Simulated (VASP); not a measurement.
# Sn2GeSe3 (I4/mmm) in VASP: further runs

The runs below take Sn2GeSe3 through relaxation of cell and atoms, single point, with PBE.

Everything below comes from runs of VASP 6.6.1. Logs are shortened: lines on timing, memory, paths and dates and some standing lists are left out, and cuts for length are marked.

**1. The cell of the first run**

It takes space group I4/mmm (No. 139, tetragonal). The conventional cell has a = 6.541 Å, b = 6.541 Å, c = 9.177 Å, α = 90.00°, β = 90.00°, γ = 90.00°. Within 4.3 Å of Sn (site symmetry mmm) lie 2 Ge at 3.27 Å and 10 Se at 3.27 to 4.08 Å. Ge (site symmetry 4/mmm) has 2 Se at 2.15 Å within 2.8 Å. Se (site symmetry 4mm) has 1 Ge at 2.15 Å and 1 Se at 2.44 Å within 2.8 Å. Within 3.3 Å of Se (site symmetry 4/mmm) lie 2 Se at 2.44 Å and 4 Sn at 3.27 Å.

The cell was generated, and may not be a known phase.

**2. Relaxation of cell and atoms, PBE**

Contents of INCAR:

```
SYSTEM = Sn2GeSe3
  ALGO = Normal
  EDIFF = 1E-6
  EDIFFG = -0.04
  ENCUT = 600
  GGA = PE
  IBRION = 2
  ISIF = 3
  ISMEAR = 0
  LASPH = .True.
  LCHARG = .False.
  LREAL = .False.
  LWAVE = .False.
  NELM = 80
  NSW = 90
  PREC = Accurate
  SIGMA = 0.1
```

Contents of KPOINTS:

```
k-points
0
Gamma
  4 4 4
  0 0 0
```

Contents of POSCAR:

```
Sn2GeSe3
1.0
   -3.2705223200      3.2705223200      4.5883538400
    3.2705223200     -3.2705223200      4.5883538400
    3.2705223200      3.2705223200     -4.5883538400
Sn Ge Se
2 1 3
Direct
    0.5000000000      0.0000000000      0.5000000000
    0.0000000000      0.5000000000      0.5000000000
    0.0000000000      0.0000000000      0.0000000000
    0.7654921300      0.7654921300      0.0000000000
    0.2345078700      0.2345078700      0.0000000000
    0.5000000000      0.5000000000      0.0000000000
```

Potentials or basis: VASP PAW PBE potentials, release 64 (Sn_d, Ge_d, Se).

Run with:

```console
> cat potpaw_PBE.64/Sn_d/POTCAR potpaw_PBE.64/Ge_d/POTCAR potpaw_PBE.64/Se/POTCAR > POTCAR
> mpirun -np 1 vasp_std > vasp.out
```

OUTCAR:

```text
SYSTEM = Sn2GeSe3
   EDIFF = 1E-6
   EDIFFG = -0.04
   ENCUT = 600
   GGA = PE
   IBRION = 2
   ISIF = 3
   ISMEAR = 0
   LASPH = .True.
   LREAL = .False.
   NELM = 80
   NSW = 90
   PREC = Accurate

 ion  position               nearest neighbor table
   1  0.500  0.000  0.500-   3 3.27   6 3.27   6 3.27   3 3.27
   2  0.000  0.500  0.500-   3 3.27   6 3.27   3 3.27   6 3.27
   3  0.000  0.000  0.000-   4 2.15   5 2.15   1 3.27   2 3.27   2 3.27   1 3.27
   4  0.765  0.765  0.000-   3 2.15   6 2.44
   5  0.235  0.235  0.000-   3 2.15   6 2.44
   6  0.500  0.500  0.000-   4 2.44   5 2.44   1 3.27   2 3.27   1 3.27   2 3.27

  LATTYP: Found a body centered tetragonal cell.
 ALAT       =     6.5410446400
 C/A-ratio  =     1.4029422187

  Lattice vectors:

 A1 = (  -3.2705223200,   3.2705223200,   4.5883538400)
 A2 = (   3.2705223200,  -3.2705223200,   4.5883538400)
 A3 = (   3.2705223200,   3.2705223200,  -4.5883538400)

Analysis of symmetry for initial positions (statically):
=====================================================================
 Subroutine PRICEL returns:
 Original cell was already a primitive cell.

 Routine SETGRP: Setting up the symmetry group for a
 body centered tetragonal supercell.

 Subroutine GETGRP returns: Found 16 space group operations
 (whereof 16 operations were pure point group operations)
 out of a pool of 16 trial point group operations.

The static configuration has the point symmetry D_4h.

Analysis of symmetry for dynamics (positions and initial velocities):
=====================================================================
 Subroutine PRICEL returns:
 Original cell was already a primitive cell.

 Routine SETGRP: Setting up the symmetry group for a
 body centered tetragonal supercell.

 Subroutine GETGRP returns: Found 16 space group operations
 (whereof 16 operations were pure point group operations)
 out of a pool of 16 trial point group operations.

The dynamic configuration has the point symmetry D_4h.

 Subroutine INISYM returns: Found 16 space group operations
 (whereof 16 operations are pure point group operations),
 and found     1 'primitive' translations

----------------------------------------------------------------------------------------

                                     Primitive cell

  volume of cell :     196.3139

  direct lattice vectors                    reciprocal lattice vectors
    -3.270522320  3.270522320  4.588353840     0.000000000  0.152880779  0.108971543
     3.270522320 -3.270522320  4.588353840     0.152880779  0.000000000  0.108971543
     3.270522320  3.270522320 -4.588353840     0.152880779  0.152880779  0.000000000

  length of vectors
     6.515030580  6.515030580  6.515030580     0.187742723  0.187742723  0.216206071

  position of ions in fractional coordinates (direct lattice)
     0.500000000  0.000000000  0.500000000
     0.000000000  0.500000000  0.500000000
     0.000000000  0.000000000  0.000000000
     0.765492130  0.765492130  0.000000000
     0.234507870  0.234507870  0.000000000
     0.500000000  0.500000000  0.000000000

  ion indices of the primitive-cell ions
   primitive index   ion index
                 1           1
                 2           2
                 3           3
                 4           4
                 5           5
                 6           6

----------------------------------------------------------------------------------------

 KPOINTS: k-points

Automatic generation of k-mesh.
 Grid dimensions read from file:
 generate k-points for:    4    4    4

 Generating k-lattice:

  Cartesian coordinates                     Fractional coordinates (reciprocal lattice)
     0.000000000  0.038220195  0.027242886     0.250000000  0.000000000  0.000000000
     0.038220195  0.000000000  0.027242886     0.000000000  0.250000000  0.000000000
     0.038220195  0.038220195  0.000000000     0.000000000  0.000000000  0.250000000

  Length of vectors
     0.046935681  0.046935681  0.054051518

  Shift w.r.t. Gamma in fractional coordinates (k-lattice)
     0.000000000  0.000000000  0.000000000

 Subroutine IBZKPT returns following result:
 ===========================================

 Found     13 irreducible k-points:

 Following reciprocal coordinates:
            Coordinates               Weight
  0.000000  0.000000  0.000000      1.000000
  0.250000  0.000000  0.000000      8.000000
  0.500000  0.000000  0.000000      4.000000
  0.250000  0.250000  0.000000      8.000000
  0.500000  0.250000  0.000000     16.000000
 -0.250000  0.250000  0.000000      4.000000
  0.500000  0.500000  0.000000      2.000000
  0.250000  0.250000  0.250000      2.000000
 -0.250000  0.250000  0.250000      4.000000
  0.500000  0.500000  0.250000      4.000000
 -0.250000  0.500000  0.250000      8.000000
 -0.250000 -0.250000  0.250000      2.000000
  0.500000  0.500000  0.500000      1.000000
   k-points           NKPTS =     13   k-points in BZ     NKDIM =     13   number of bands    NBANDS=     36
   number of dos      NEDOS =    301   number of ions     NIONS =      6
   total plane-waves  NPLWV = 157464
   dimension x,y,z NGX =    54 NGY =   54 NGZ =   54
   dimension x,y,z NGXF=   108 NGYF=  108 NGZF=  108
   ions per type =               2   1   3
   NGX,Y,Z   is equivalent  to a cutoff of  13.78, 13.78, 13.78 a.u.
   NGXF,Y,Z  is equivalent  to a cutoff of  27.56, 27.56, 27.56 a.u.
 SYSTEM =  Sn2GeSe3
   PREC   = accura    normal or accurate (medium, high low for compatibility)
   ISTART =      0    job   : 0-new  1-cont  2-samecut
   ICHARG =      2    charge: 1-file 2-atom 10-const
   ISPIN  =      1    spin polarized calculation?
   LNONCOLLINEAR =      F non collinear calculations
   LSORBIT =      F    spin-orbit coupling
   LASPH  =      T    aspherical Exc in radial PAW
   ENCUT  =  600.0 eV  44.10 Ry    6.64 a.u.  13.01 13.01 13.01*2*pi/ulx,y,z
   NELM   =     80;   NELMIN=  2; NELMDL= -5     # of ELM steps
   EDIFF  = 0.1E-05   stopping-criterion for ELM
   LREAL  =      F    real-space projection
   EDIFFG = -.4E-01   stopping-criterion for IOM
   NSW    =     90    number of steps for IOM
   IBRION =      2    ionic relax: 0-MD 1-quasi-New 2-CG
   NFREE  =      1    steps in history (QN), initial steepest desc. (CG)
   ISIF   =      3    stress and relaxation
   ISYM   =      2    0-nonsym 1-usesym 2-fastsym
   POTIM  = 0.5000    time-step for ionic-motion
   TEBEG  =    0.0;   TEEND  =   0.0 temperature during run
   PSTRESS=    0.0 pullay stress
   NELECT =      60.0000    total number of electrons
   NUPDOWN=      -1.0000    fix difference up-down
   EMIN   =  10.00;   EMAX   =-10.00  energy-range for DOS
   EFERMI =   0.00;   METHOD = LEGACY
   ISMEAR =     0;   SIGMA  =   0.10  broadening in eV -4-tet -1-fermi 0-gaus
   EFERMI_NEDOS =   21; number of points for ismear=-14 and -15
   IALGO  =     38    algorithm
   IMIX   =      4    mixing-type and parameters
     AMIX     =   0.40;   BMIX     =  1.00
     AMIX_MAG =   1.60;   BMIX_MAG =  1.00
  volume/ion in A,a.u.               =      32.72       220.80
  Fermi-wavevector in a.u.,A,eV,Ry     =   1.102744  2.083885 16.545300  1.216045
  Thomas-Fermi vector in A             =   2.239192
   LORBIT       =      0    0 simple, 1 ext, 2 COOP (PROOUT), +10 PAW based schemes
   GGA     = PE    functional components
   LHFCALC =     F    Hartree Fock is set to
   AEXX    =    0.0000 exact exchange contribution
   IVDW    =     0    specifies the selected vdW correction
   LEPSILON=     F    determine dielectric tensor
   LRPA    =     F    only Hartree local field effects (RPA)
 conjugate gradient relaxation of ions
 non-spin polarized calculation
 Gauss-broadening in eV      SIGMA  =   0.10
  energy-cutoff  :      600.00
  volume of cell :      196.31
 maximum number of plane-waves:      6596
 NGX is ok and might be reduce to    54

--------------------------------------- Ionic step        1  -------------------------------------------

 number of electron      60.0000013 magnetization

 Free energy of the ion-electron system (eV)
  ---------------------------------------------------
  ext. energy  EPLUGINS =         0.00000000
  ---------------------------------------------------
  free energy    TOTEN  =       -19.06398570 eV

  energy without entropy =      -19.02599035  energy(sigma->0) =      -19.04498803

------------------------ aborting loop because EDIFF is reached ----------------------------------------

  FORCE on cell =-STRESS in cart. coord.  units (eV):
  Direction    XX          YY          ZZ          XY          YZ          ZX
  --------------------------------------------------------------------------------------
  -------------------------------------------------------------------------------------
  Total       -5.9260240     -5.9260240     25.2005388      0.0000000      0.0000000      0.0000000
  in kB      -48.3640724    -48.3640724    205.6692100      0.0000000      0.0000000      0.0000000
  external PRESSURE =      36.3136884 kB  Pullay stress =       0.0000000 kB
[... 101 lines left out ...]
  FREE ENERGIE OF THE ION-ELECTRON SYSTEM (eV)
  ---------------------------------------------------
  free  energy   TOTEN  =       -20.7860177457 eV

  energy  without entropy=      -20.7513486800  energy(sigma->0) =      -20.76868321

[... ionic steps 4 to 16 ...]

--------------------------------------- Ionic step       17  -------------------------------------------

 number of electron      60.0000005 magnetization

------------------------ aborting loop because EDIFF is reached ----------------------------------------

  FORCE on cell =-STRESS in cart. coord.  units (eV):
  Direction    XX          YY          ZZ          XY          YZ          ZX
  --------------------------------------------------------------------------------------
  -------------------------------------------------------------------------------------
  Total        0.0990162      0.0990162      0.3633032      0.0000000      0.0000000      0.0000000
  in kB        0.8814820      0.8814820      3.2342698      0.0000000      0.0000000      0.0000000
  external PRESSURE =       1.6657446 kB  Pullay stress =       0.0000000 kB
[... 65 lines left out ...]
  energy  without entropy=      -21.3674115846  energy(sigma->0) =      -21.38345842

--------------------------------------- Ionic step       19  -------------------------------------------

 number of electron      60.0000003 magnetization

 Free energy of the ion-electron system (eV)
  ---------------------------------------------------
  ext. energy  EPLUGINS =         0.00000000
  ---------------------------------------------------
  free energy    TOTEN  =       -21.39982597 eV

  energy without entropy =      -21.36752359  energy(sigma->0) =      -21.38367478

 E-fermi :   3.6859     XC(G=0):  -8.9169

 val. band max:        3.6670166710   @ k =   0.5000   0.2500   0.0000
 cond. band min:       3.7221333370   @ k =   0.2500   0.0000   0.0000
 fundamental gap:      0.0551166660
 Fermi energy:         3.6859481930

 k-point     1 :       0.0000    0.0000    0.0000
  band No.  band energies     occupation
      1     -20.9336      2.00000
      2     -20.9144      2.00000
      3     -20.9141      2.00000
      4     -20.8752      2.00000
      5     -20.8752      2.00000
      6     -18.3309      2.00000
[... 529 lines left out ...]
  FREE ENERGIE OF THE ION-ELECTRON SYSTEM (eV)
  ---------------------------------------------------
  free  energy   TOTEN  =       -21.3998259729 eV

  energy  without entropy=      -21.3675235947  energy(sigma->0) =      -21.38367478

 reached required accuracy - stopping structural energy minimisation
```

Run time: 26 min. Hardware: 1 thread of Intel Xeon Platinum 8259CL at 2.50GHz (Skylake/Cascade Lake), shared host; peak memory 0.5 GiB.

Results:

```
Free energy                           : -21.3998 eV
Relaxed volume                        : 30.07 Å³/atom
Relaxed cell                          : a = 6.729 Å, b = 6.729 Å, c = 6.729 Å, α = 128.74°, β = 128.74°, γ = 75.43°
Space group after relaxing (to 0.1 Å) : I4/mmm (No. 139)
Energy gained by relaxing             : 389.3 meV/atom
Ionic steps                           : 19
Pressure after relaxing               : 0.0 GPa
Largest force after relaxing          : 0.016 eV/Å
Band gap on the k mesh                : zero (bands 30 and 31 overlap by 1.27 eV)
```

Forces on the atoms (eV/Å):
```
Sn   0.000  0.000  0.000
Sn   0.000  0.000  0.000
Ge   0.000  0.000  0.000
Se   0.000  0.000 -0.016
Se   0.000  0.000  0.016
Se   0.000  0.000  0.000
```

The path:
```csv
step,energy change (eV),largest force (eV/Å),pressure (GPa),volume (Å³)
1,0.0000,2.2575,3.63,196.31
2,-1.5968,0.4939,-4.95,214.13
3,-1.7220,0.1872,-3.91,209.13
4,-2.2218,0.2449,-1.80,187.74
5,-2.2854,0.3063,-0.31,179.18
6,-2.2855,0.3113,-0.21,178.60
7,-2.2948,0.2113,0.11,177.69
8,-2.2960,0.1559,0.28,177.24
9,-2.3042,0.1353,0.15,178.11
10,-2.3237,0.0857,-0.17,180.75
11,-2.3073,0.2422,-0.55,186.09
12,-2.3285,0.0234,-0.35,182.52
13,-2.3343,0.0431,-0.21,181.86
14,-2.3344,0.0448,-0.19,181.78
15,-2.3353,0.0464,-0.03,181.01
16,-2.3355,0.0472,0.02,180.66
17,-2.3354,0.0477,0.17,179.97
18,-2.3355,0.0477,0.05,180.47
19,-2.3358,0.0158,0.03,180.41
```

Final structure:
```
Sn Ge Se
1.0
    -2.91088    2.91088    5.32298
     2.91088   -2.91088    5.32298
     2.91088    2.91088   -5.32298
Sn Ge Se
2 1 3
Direct
  0.50000 0.00000 0.50000
  0.00000 0.50000 0.50000
  0.00000 0.00000 0.00000
  0.77053 0.77053 0.00000
  0.22947 0.22947 0.00000
  0.50000 0.50000 0.00000
```

Caveat: spin-orbit coupling is left out, which moves the levels of the heavy elements.

**3. Single point, PBE**

This run uses another cell than the first one, of 29.61 Å³/atom.

Contents of INCAR:

```
PREC = Accurate ; ENCUT = 520
EDIFF = 1E-7 ; ISMEAR = 0
SIGMA = 0.1 ; LREAL = F
LASPH = T ; NELM = 100
ALGO = Normal ; ISIF = 2
LWAVE = F ; LCHARG = F
GGA = PE ; NBANDS = 39
```

Contents of KPOINTS:

```
regular mesh
0
Gamma
  10 10 10
```

Contents of POSCAR:

```
Sn2GeSe3
1.0
   -2.9047102586      2.9047102586      5.2634233718
    2.9047102586     -2.9047102586      5.2634233718
    2.9047102586      2.9047102586     -5.2634233718
Sn Ge Se
2 1 3
Direct
    0.5000000000      0.0000000000      0.5000000000
    0.0000000000      0.5000000000      0.5000000000
    0.0000000000      0.0000000000      0.0000000000
    0.7663162793      0.7663162793      0.0000000000
    0.2336837207      0.2336837207      0.0000000000
    0.5000000000      0.5000000000      0.0000000000
```

Potentials or basis: VASP PAW PBE potentials, release 64 (Sn_d, Ge_d, Se).

Run with:

```console
> cat potpaw_PBE.64/Sn_d/POTCAR potpaw_PBE.64/Ge_d/POTCAR potpaw_PBE.64/Se/POTCAR > POTCAR
> mpirun -np 1 vasp_std > vasp.out
```

OUTCAR:

```text
PREC = Accurate
   ENCUT = 520
   EDIFF = 1E-7
   ISMEAR = 0
   LREAL = F
   LASPH = T
   NELM = 100
   ISIF = 2
   GGA = PE

 ion  position               nearest neighbor table
   1  0.500  0.000  0.500-   3 2.90   6 2.90   6 2.90   3 2.90
   2  0.000  0.500  0.500-   3 2.90   6 2.90   3 2.90   6 2.90
   3  0.000  0.000  0.000-   4 2.46   5 2.46   1 2.90   2 2.90   2 2.90   1 2.90
   4  0.766  0.766  0.000-   3 2.46
   5  0.234  0.234  0.000-   3 2.46
   6  0.500  0.500  0.000-   1 2.90   2 2.90   1 2.90   2 2.90

  LATTYP: Found a body centered tetragonal cell.
[... 1214 lines left out ...]
  -------------------------------------------------------------------------------------
  Total        0.0121465      0.0121465      0.0496819      0.0000000      0.0000000      0.0000000
  in kB        0.1095542      0.1095542      0.4481002      0.0000000      0.0000000      0.0000000
  external PRESSURE =       0.2224028 kB  Pullay stress =       0.0000000 kB

 VOLUME and BASIS-vectors are now :
 -----------------------------------------------------------------------------
  energy-cutoff  :      520.00
  volume of cell :      177.64
      direct lattice vectors                 reciprocal lattice vectors
    -2.904710259  2.904710259  5.263423372     0.000000000  0.172134208  0.094995208
     2.904710259 -2.904710259  5.263423372     0.172134208  0.000000000  0.094995208
     2.904710259  2.904710259 -5.263423372     0.172134208  0.172134208  0.000000000

 POSITION                                       TOTAL-FORCE (eV/Angst)
 -----------------------------------------------------------------------------------
      0.00000      2.90471      0.00000        -0.000000     -0.000000      0.000000
      2.90471      0.00000      0.00000        -0.000000     -0.000000      0.000000
      0.00000      0.00000      0.00000        -0.000000     -0.000000      0.000000
      0.00000      0.00000      8.06689         0.000000      0.000000     -0.008792
      0.00000      0.00000      2.45995        -0.000000     -0.000000      0.008792
      0.00000      0.00000      5.26342        -0.000000     -0.000000     -0.000000
 -----------------------------------------------------------------------------------
    total drift:                                0.000000      0.000000     -0.000000

  FREE ENERGIE OF THE ION-ELECTRON SYSTEM (eV)
  ---------------------------------------------------
  free  energy   TOTEN  =       -21.5200603510 eV

  energy  without entropy=      -21.5057596105  energy(sigma->0) =      -21.51290998
```

It took 13 min on 1 thread of Intel Xeon Platinum 8259CL at 2.50GHz (Skylake/Cascade Lake), shared host; peak memory 0.79 GiB.

Results:

| Property | Result |
| --- | --- |
| Free energy | -21.5201 eV |
| Pressure | 0.0 GPa |
| Largest force | 0.009 eV/Å |
| Band gap on the k mesh | zero (bands 30 and 31 overlap by 1.35 eV) |

Forces in eV/Å, atoms in the order of the input:
```
Sn   0.000  0.000  0.000
Sn   0.000  0.000  0.000
Ge   0.000  0.000  0.000
Se   0.000  0.000 -0.009
Se   0.000  0.000  0.009
Se   0.000  0.000  0.000
```

Caveat: spin-orbit coupling is left out, which moves the levels of the heavy elements.

The gap in the log of VASP goes by the Fermi energy; the results here count the filled bands.